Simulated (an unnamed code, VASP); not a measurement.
## Two plane-wave programs on ScGa3N2

```
Sc Ga N
1.0
     4.05755    0.00000    0.00000
     0.00000    4.05755    0.00000
     0.00000    0.00000    7.11139
Sc Ga N
1 3 2
Direct
  0.50000 0.50000 0.69113
  0.00000 0.50000 0.19819
  0.50000 0.00000 0.19819
  0.00000 0.00000 0.89906
  0.00000 0.50000 0.52341
  0.50000 0.00000 0.52341
```

Alike in both runs: task single point; functional PBE; k mesh 4 × 4 × 4; occupations gaussian, width 0.1 eV; no spin polarisation.

|  | VASP | unnamed code |
| --- | --- | --- |
| version | VASP 6.6.1 | unnamed code |
| potentials or method | VASP PAW PBE potentials, release 64 (Sc_sv, Ga_d, N) | scalar-relativistic, plane waves, PAW |
| plane-wave cutoff (eV) | 520 | 420 |
| valence electrons in the cell | 60 | 60 |

The unnamed code gave:

| Item | Value |
| --- | --- |
| gap on the k mesh at the Fermi level (eV) | none |
| pressure (GPa) | -14.3 |
| traceless stress, the component that is largest in VASP (GPa) | -7.63 |
| rms of the force components (eV/Å) | 1.122 |

**Question.** What did VASP give for the same quantities?

**Answer.** gap on the k mesh at the Fermi level (eV): none; pressure (GPa): -14.2; traceless stress, the component that is largest in VASP (GPa): -7.58; rms of the force components (eV/Å): 1.112.

Atom by atom the forces differ by 0.010 eV/Å (rms over components). A gap of «none» marks a metal or a gap that the smearing closes.

The k mesh is coarse, so the values compare programs but aren't converged.

Run times:

|  | VASP | unnamed code |
| --- | --- | --- |
| wall time | not given | 3.4 s |
| run on | 1 core | 1 thread |
| processor | Intel Xeon 6975P-C (Granite Rapids) | Intel Xeon 6975P-C (Granite Rapids) |
| launch command | `mpirun -np 1 vasp_std > vasp.out` | `dft run input.yaml --threads 1 --pin off --max-ram 2560MiB --backend cpu --events-out ev --progress --plain --runs-dir out` |

Each run was timed once on a shared host, so it is rough. A run may also have computed things that aren't shown. The unnamed code was a development build. These times show the scale of the cost.
